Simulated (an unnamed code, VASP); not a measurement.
## C: VASP beside the unnamed code

INCAR

```
SYSTEM = C
ALGO     = Normal         ! electronic algorithm
EDIFF    = 1E-6           ! SCF threshold, eV
ENCUT    = 600            ! plane-wave cutoff, eV
GGA      = CA             ! functional
GGA_COMPAT= .FALSE.      
ISIF     = 2              ! what is computed and relaxed
ISMEAR   = 0              ! smearing method
LASPH    = .TRUE.         ! aspherical terms in the spheres
LCHARG   = .FALSE.        ! write CHGCAR
LREAL    = .FALSE.        ! projectors in reciprocal space
LWAVE    = .FALSE.        ! write WAVECAR
NBANDS   = 11             ! bands
NELM     = 120            ! most SCF steps
PREC     = Accurate       ! precision mode
SIGMA    = 0.1            ! smearing width, eV
```

File KPOINTS:

```
k-points
0
G
  8 8 8
  0 0 0
```

The input POSCAR:

```
C
1.0
    0.0000000000      1.7800000000      1.7800000000
    1.7800000000      0.0000000000      1.7800000000
    1.7800000000      1.7800000000      0.0000000000
C
2
Direct
    0.0000000000      0.0000000000      0.0000000000
    0.2500000000      0.2500000000      0.2500000000
```

Input for the unnamed code:

```yaml
crystal:
  lattice:
    - [0.0, 1.78, 1.78]
    - [1.78, 0.0, 1.78]
    - [1.78, 1.78, 0.0]
  atoms:
    - { symbol: C, position: [0.0, 0.0, 0.0] }
    - { symbol: C, position: [0.25, 0.25, 0.25] }
basis:
  ecutwfc: 420
kpoints:
  mp_grid: { grid: [8, 8, 8] }
hamiltonian:
  xc: lda
  pseudopotentials: { kind: paw, paw: { folder: soft_1 } }
scf:
  occupations: { method: gaussian, width: 0.1 }
output:
  forces: true
  stress: true
  eigenvalues: true
```

Alike in both runs: task single point; functional LDA; k mesh 8 × 8 × 8; occupations gaussian, width 0.1 eV; no spin polarisation.

|  | VASP | unnamed code |
| --- | --- | --- |
| version | VASP 6.6.1 | unnamed code |
| potentials or method | VASP PAW LDA potentials, release 64 (C), cutoff 600 eV | scalar-relativistic, plane waves, PAW |
| valence electrons in the cell | 8 | 8 |

The unnamed code gave:

- gap on the k mesh at the Fermi level (eV): 4.12
- least direct gap on the mesh (eV): 5.56
- pressure (GPa): -10.8

Question: Estimate VASP's values.

Answer: gap on the k mesh at the Fermi level (eV): 4.11; least direct gap on the mesh (eV): 5.56; pressure (GPa): -9.9.

LDA's correlation is that of Perdew and Zunger in VASP and of Perdew and Wang (1992) in the unnamed code.

Time and hardware:

|  | VASP | unnamed code |
| --- | --- | --- |
| wall time | not given | 0.15 s |
| run on | 1 core | 4 threads |
| processor | AMD EPYC 9R45 (Zen 5) | Intel Xeon 6975P-C (Granite Rapids) |
| launch command | `mpirun -np 1 vasp_std > vasp.out` | `dft run input.yaml --threads 4 --pin off --max-ram 10240MiB --backend cpu --events-out ev --progress --plain --runs-dir out` |

Each run was timed once on a shared host, so it is rough. A run may also have computed things that aren't shown. The unnamed code was a development build.
